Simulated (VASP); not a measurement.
Runs of VASP 6.6.1 on MnO2 (fluorite type). The structure is that of space group Fm-3m (No. 225), or close to it. The cells are those of the table. 

| cell | k mesh | gap on the mesh (eV) | pressure (GPa) |
| --- | --- | --- | --- |
| a = 3.310 Å, angles 60.0°, 3 atoms | 21 × 21 × 21 | none | -9.1 |
| a = 3.223 Å, angles 60.0°, 3 atoms | 14 × 14 × 14 | none | 13.5 |
| a = 3.245 Å, angles 60.0°, 3 atoms | 21 × 21 × 21 | none | (a) |
| a = 3.288 Å, angles 60.0°, 3 atoms | 14 × 14 × 14 | none | -4.3 |
| a = 3.331 Å, angles 60.0°, 3 atoms | 14 × 14 × 14 | none | (b) |

Alike in all rows: task single point; level PBE; potentials or basis VASP PAW PBE potentials, release 64 (Mn_pv, O); no spin polarisation; cutoff (eV) 520; smearing fermi-dirac 0.0612256 eV.

Problem. Estimate the missing entries.

Solution. (a) 6.9; (b) -13.3.

Caveats: an odd number of electrons without spin polarisation forces a metal; a magnetic or distorted state may lie lower; the run has no spin polarisation; semilocal functionals often make such compounds metallic where correlation or magnetic order opens a gap, which also shifts bond lengths.

A gap of «none» marks levels without a gap at the run's occupations.

Time and hardware: 5 timed runs behind this (PBE single point; inputs of 3 atoms) needed 26 s to 2.1 min of wall time each (median 57 s), on one MPI rank of AMD EPYC 9R45 (Zen 5) or Intel Xeon Platinum 8559C (Emerald Rapids). Launch command: `mpirun -np 1 vasp_std > vasp.out`. The hosts were shared with other jobs, which can slow a run.
